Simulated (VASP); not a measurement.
# InAs in VASP: single point with PBE+D3(BJ)

Aim: the single point of InAs with PBE+D3(BJ).

Everything below comes from runs of VASP 6.6.1. Logs are shortened: lines on timing, memory, paths and dates and some standing lists are left out, and cuts for length are marked.

### 1 The cell of the first run

The cell holds a slab with vacuum, 4 atoms: a = 4.335 Å, b = 4.335 Å, c = 18.839 Å, α = 90.00°, β = 90.00°, γ = 120.00°.

### 2 Single point, PBE+D3(BJ)

INCAR

```
SYSTEM = InAs
PREC = Accurate
ENCUT = 400
EDIFF = 1E-6
ISMEAR = 0
SIGMA = 0.05
LREAL = .FALSE.
LASPH = .TRUE.
NELM = 120
ALGO = Normal
ISIF = 2
LWAVE = .FALSE.
LCHARG = .FALSE.
LDIPOL = .TRUE.
IDIPOL = 3
DIPOL = 0.5 0.5 0.354
GGA = PE
IVDW = 12
NBANDS = 26
GGA_COMPAT = .FALSE.
NELMDL = -8
```

KPOINTS

```
Automatic mesh
0
G
  6 6 1
  0 0 0
```

POSCAR

```
InAs
1.0
    4.3353545871      0.0000000000      0.0000000000
   -2.1676772936      3.7545272069      0.0000000000
    0.0000000000      0.0000000000     18.8390631830
In As
2 2
Direct
    0.3333333333      0.6666666667      0.2797910692
    0.6666666667      0.3333333333      0.4621289319
    0.6666666667      0.3333333333      0.2388653807
    0.3333333333      0.6666666667      0.4338091933
```

Potentials or basis: VASP PAW PBE potentials, release 64 (In_d, As).

Started as:

```console
$ cat potpaw_PBE.64/In_d/POTCAR potpaw_PBE.64/As/POTCAR > POTCAR
$ mpirun -np 1 vasp_std > vasp.out
```

OUTCAR:

```text
SYSTEM = InAs
   PREC = Accurate
   ENCUT = 400
   EDIFF = 1E-6
   ISMEAR = 0
   LREAL = .FALSE.
   LASPH = .TRUE.
   NELM = 120
   ISIF = 2
   GGA = PE
   IVDW = 12
   NELMDL = -8
 IVDW          = 12

 ion  position               nearest neighbor table
   1  0.333  0.667  0.280-   3 2.62   3 2.62   3 2.62   4 2.90
   2  0.667  0.333  0.462-   4 2.56   4 2.56   4 2.56
   3  0.667  0.333  0.239-   1 2.62   1 2.62   1 2.62
   4  0.333  0.667  0.434-   2 2.56   2 2.56   2 2.56   1 2.90

  LATTYP: Found a hexagonal cell.
 ALAT       =     4.3353545871
 C/A-ratio  =     4.3454492140

  Lattice vectors:

 A1 = (   4.3353545871,   0.0000000000,   0.0000000000)
 A2 = (  -2.1676772936,   3.7545272069,   0.0000000000)
 A3 = (   0.0000000000,   0.0000000000,  18.8390631830)

Analysis of symmetry for initial positions (statically):
=====================================================================
 Subroutine PRICEL returns:
 Original cell was already a primitive cell.

 Routine SETGRP: Setting up the symmetry group for a
 hexagonal supercell.

 Subroutine GETGRP returns: Found  6 space group operations
 (whereof  6 operations were pure point group operations)
 out of a pool of 24 trial point group operations.

The static configuration has the point symmetry C_3v.

Analysis of symmetry for dynamics (positions and initial velocities):
=====================================================================
 Subroutine PRICEL returns:
 Original cell was already a primitive cell.

 Routine SETGRP: Setting up the symmetry group for a
 hexagonal supercell.

 Subroutine GETGRP returns: Found  6 space group operations
 (whereof  6 operations were pure point group operations)
 out of a pool of 24 trial point group operations.

The dynamic configuration has the point symmetry C_3v.

 Subroutine INISYM returns: Found  6 space group operations
 (whereof  6 operations are pure point group operations),
 and found     1 'primitive' translations

----------------------------------------------------------------------------------------

                                     Primitive cell

  volume of cell :     306.6473

  direct lattice vectors                    reciprocal lattice vectors
     4.335354587  0.000000000  0.000000000     0.230661640  0.133172560  0.000000000
    -2.167677294  3.754527207  0.000000000     0.000000000  0.266345120  0.000000000
     0.000000000  0.000000000 18.839063183     0.000000000  0.000000000  0.053081196

  length of vectors
     4.335354587  4.335354587 18.839063183     0.266345120  0.266345120  0.053081196

  position of ions in fractional coordinates (direct lattice)
     0.333333333  0.666666667  0.279791069
     0.666666667  0.333333333  0.462128932
     0.666666667  0.333333333  0.238865381
     0.333333333  0.666666667  0.433809193

  ion indices of the primitive-cell ions
   primitive index   ion index
                 1           1
                 2           2
                 3           3
                 4           4

----------------------------------------------------------------------------------------

 KPOINTS: Automatic mesh

Automatic generation of k-mesh.
 Grid dimensions read from file:
 generate k-points for:    6    6    1

 Generating k-lattice:

  Cartesian coordinates                     Fractional coordinates (reciprocal lattice)
     0.038443607  0.022195427  0.000000000     0.166666667  0.000000000  0.000000000
     0.000000000  0.044390853  0.000000000     0.000000000  0.166666667  0.000000000
     0.000000000  0.000000000  0.053081196     0.000000000  0.000000000  1.000000000

  Length of vectors
     0.044390853  0.044390853  0.053081196

  Shift w.r.t. Gamma in fractional coordinates (k-lattice)
     0.000000000  0.000000000  0.000000000

 Subroutine IBZKPT returns following result:
 ===========================================

 Found      7 irreducible k-points:

 Following reciprocal coordinates:
            Coordinates               Weight
  0.000000  0.000000  0.000000      1.000000
  0.166667  0.000000  0.000000      6.000000
  0.333333  0.000000  0.000000      6.000000
  0.500000  0.000000  0.000000      3.000000
  0.166667  0.166667  0.000000      6.000000
  0.333333  0.166667  0.000000     12.000000
  0.333333  0.333333  0.000000      2.000000
   k-points           NKPTS =      7   k-points in BZ     NKDIM =      7   number of bands    NBANDS=     26
   number of dos      NEDOS =    301   number of ions     NIONS =      4
   total plane-waves  NPLWV =  98784
   dimension x,y,z NGX =    28 NGY =   28 NGZ =  126
   dimension x,y,z NGXF=    56 NGYF=   56 NGZF=  252
   ions per type =               2   2
   NGX,Y,Z   is equivalent  to a cutoff of  10.74, 10.74, 11.12 a.u.
   NGXF,Y,Z  is equivalent  to a cutoff of  21.47, 21.47, 22.24 a.u.
 SYSTEM =  InAs
   PREC   = accura    normal or accurate (medium, high low for compatibility)
   ISTART =      0    job   : 0-new  1-cont  2-samecut
   ICHARG =      2    charge: 1-file 2-atom 10-const
   ISPIN  =      1    spin polarized calculation?
   LNONCOLLINEAR =      F non collinear calculations
   LSORBIT =      F    spin-orbit coupling
   LASPH  =      T    aspherical Exc in radial PAW
   ENCUT  =  400.0 eV  29.40 Ry    5.42 a.u.   7.07  7.07 30.72*2*pi/ulx,y,z
   NELM   =    120;   NELMIN=  2; NELMDL= -8     # of ELM steps
   EDIFF  = 0.1E-05   stopping-criterion for ELM
   LREAL  =      F    real-space projection
   EDIFFG = 0.1E-04   stopping-criterion for IOM
   NSW    =      0    number of steps for IOM
   IBRION =     -1    ionic relax: 0-MD 1-quasi-New 2-CG
   NFREE  =      0    steps in history (QN), initial steepest desc. (CG)
   ISIF   =      2    stress and relaxation
   ISYM   =      2    0-nonsym 1-usesym 2-fastsym
   POTIM  = 0.5000    time-step for ionic-motion
   TEBEG  =    0.0;   TEEND  =   0.0 temperature during run
   PSTRESS=    0.0 pullay stress
   NELECT =      36.0000    total number of electrons
   NUPDOWN=      -1.0000    fix difference up-down
   EMIN   =  10.00;   EMAX   =-10.00  energy-range for DOS
   EFERMI =   0.00;   METHOD = LEGACY
   ISMEAR =     0;   SIGMA  =   0.05  broadening in eV -4-tet -1-fermi 0-gaus
   EFERMI_NEDOS =   21; number of points for ismear=-14 and -15
   IALGO  =     38    algorithm
   IMIX   =      4    mixing-type and parameters
     AMIX     =   0.40;   BMIX     =  1.00
     AMIX_MAG =   1.60;   BMIX_MAG =  1.00
  volume/ion in A,a.u.               =      76.66       517.34
  Fermi-wavevector in a.u.,A,eV,Ry     =   0.801609  1.514821  8.742791  0.642577
  Thomas-Fermi vector in A             =   1.909129
   LORBIT       =      0    0 simple, 1 ext, 2 COOP (PROOUT), +10 PAW based schemes
   GGA     = PE    functional components
   LHFCALC =     F    Hartree Fock is set to
   AEXX    =    0.0000 exact exchange contribution
   IVDW    =    12    specifies the selected vdW correction
   LEPSILON=     F    determine dielectric tensor
   LRPA    =     F    only Hartree local field effects (RPA)
 non-spin polarized calculation
 Gauss-broadening in eV      SIGMA  =   0.05
  energy-cutoff  :      400.00
  volume of cell :      306.65
 maximum number of plane-waves:      5613
   NGX = 15   NGY = 15   NGZ = 61

 number of electron      35.9999974 magnetization

 dipolmoment           0.000000      0.000000     -0.200233 electrons x Angstroem

 Free energy of the ion-electron system (eV)
  ---------------------------------------------------
  ext. energy  EPLUGINS =         0.00000000
  ---------------------------------------------------
  free energy    TOTEN  =       -14.00065290 eV

  energy without entropy =      -13.99908570  energy(sigma->0) =      -13.99986930

 E-fermi :  -1.0946     XC(G=0):  -4.0065

 val. band max:       -1.0945777483   @ k =   0.0000   0.0000   0.0000
 cond. band min:      -1.0945773851   @ k =   0.0000   0.0000   0.0000
 fundamental gap:      0.0000003632
 Fermi energy:        -1.0945775667

 k-point     1 :       0.0000    0.0000    0.0000
  band No.  band energies     occupation
      1     -16.5829      2.00000
      2     -16.4629      2.00000
      3     -16.4629      2.00000
      4     -16.3756      2.00000
      5     -16.3756      2.00000
      6     -15.2592      2.00000
[... 18 lines left out ...]
     25       3.7597      0.00000
     26       3.7724      0.00000

 k-point     2 :       0.1667    0.0000    0.0000
  band No.  band energies     occupation
      1     -16.5819      2.00000
      2     -16.4664      2.00000
      3     -16.4525      2.00000
      4     -16.3797      2.00000
      5     -16.3710      2.00000
      6     -15.2543      2.00000
[... 18 lines left out ...]
     25       3.4886      0.00000
     26       4.0285      0.00000

 k-point     3 :       0.3333    0.0000    0.0000
  band No.  band energies     occupation
      1     -16.5928      2.00000
      2     -16.4617      2.00000
      3     -16.4371      2.00000
      4     -16.3870      2.00000
      5     -16.3561      2.00000
      6     -15.2573      2.00000
[... 18 lines left out ...]
     25       4.5058      0.00000
     26       4.5215      0.00000

 k-point     4 :       0.5000    0.0000    0.0000
  band No.  band energies     occupation
      1     -16.6028      2.00000
      2     -16.4559      2.00000
      3     -16.4322      2.00000
      4     -16.3898      2.00000
      5     -16.3457      2.00000
      6     -15.2655      2.00000
[... 18 lines left out ...]
     25       4.7160      0.00000
     26       5.1516      0.00000

 k-point     5 :       0.1667    0.1667    0.0000
  band No.  band energies     occupation
      1     -16.5853      2.00000
      2     -16.4673      2.00000
      3     -16.4400      2.00000
      4     -16.3846      2.00000
      5     -16.3620      2.00000
      6     -15.2523      2.00000
[... 18 lines left out ...]
     25       3.5044      0.00000
     26       4.2083      0.00000

 k-point     6 :       0.3333    0.1667    0.0000
  band No.  band energies     occupation
      1     -16.5930      2.00000
      2     -16.4603      2.00000
      3     -16.4344      2.00000
      4     -16.3880      2.00000
      5     -16.3516      2.00000
      6     -15.2577      2.00000
[... 18 lines left out ...]
     25       4.3791      0.00000
     26       4.9830      0.00000

 k-point     7 :       0.3333    0.3333    0.0000
  band No.  band energies     occupation
      1     -16.5878      2.00000
      2     -16.4598      2.00000
      3     -16.4358      2.00000
      4     -16.3869      2.00000
      5     -16.3540      2.00000
      6     -15.2540      2.00000
[... 18 lines left out ...]
     25       4.8537      0.00000
     26       4.8635      0.00000

------------------------ aborting loop because EDIFF is reached ----------------------------------------

 vacuum level on the upper side and lower side of the slab       (xc-potential included)        -1.087         1.064

 Edisp (eV)   -0.83900

 E8    (eV) :    -0.4048

  FORCE on cell =-STRESS in cart. coord.  units (eV):
  Direction    XX          YY          ZZ          XY          YZ          ZX
  --------------------------------------------------------------------------------------
  -------------------------------------------------------------------------------------
  Total       1.16505     1.16505    -0.02719    -0.00000     0.00000     0.00000
  in kB       6.08720     6.08720    -0.14206    -0.00000     0.00000     0.00000
  external pressure =        4.01 kB  Pullay stress =        0.00 kB

 VOLUME and BASIS-vectors are now :
 -----------------------------------------------------------------------------
  energy-cutoff  :      400.00
  volume of cell :      306.65
      direct lattice vectors                 reciprocal lattice vectors
     4.335354587  0.000000000  0.000000000     0.230661640  0.133172560  0.000000000
    -2.167677294  3.754527207  0.000000000     0.000000000  0.266345120  0.000000000
     0.000000000  0.000000000 18.839063183     0.000000000  0.000000000  0.053081196

 POSITION                                       TOTAL-FORCE (eV/Angst)
 -----------------------------------------------------------------------------------
     -0.00000      2.50302      5.27100        -0.000000     -0.000000      0.005439
      2.16768      1.25151      8.70608         0.000000     -0.000000      0.005790
      2.16768      1.25151      4.50000        -0.000000      0.000000     -0.007190
     -0.00000      2.50302      8.17256        -0.000000      0.000000     -0.004038
 -----------------------------------------------------------------------------------
    total drift:                               -0.000000     -0.000000     -0.000173

  FREE ENERGIE OF THE ION-ELECTRON SYSTEM (eV)
  ---------------------------------------------------
  free  energy   TOTEN  =       -14.8396552951 eV

  energy  without entropy=      -14.8380881018  energy(sigma->0) =      -14.83887170

 vacuum level on the upper side and lower side of the slab         2.169         4.395
```

It took 82 s on 1 thread of Intel Xeon (Emerald Rapids), shared host; peak memory 0.31 GiB.

What came out:

| Quantity | Value |
| --- | --- |
| Free energy | -14.8397 eV |
| Largest force | 0.007 eV/Å |
| Band gap on the k mesh | zero (filled and empty bands touch) |
| Dispersion energy per atom | -0.210 eV |

Forces on the atoms (eV/Å):
```
In   0.000  0.000  0.005
In   0.000  0.000  0.006
As   0.000  0.000 -0.007
As   0.000  0.000 -0.004
```

Levels at points of the mesh, in eV from the Fermi level:
| k point | band 16 | band 17 | band 18 | band 19 | band 20 | band 21 |
| --- | --- | --- | --- | --- | --- | --- |
| (0.00, 0.00, 0.00) | -1.60 | -0.22 | 0.00 | 0.00 | 0.82 | 2.05 |
| (0.50, 0.00, 0.00) | -2.42 | -1.20 | -0.49 | 0.27 | 1.38 | 2.18 |

Caveat: spin-orbit coupling is left out, which moves the levels of the heavy elements.
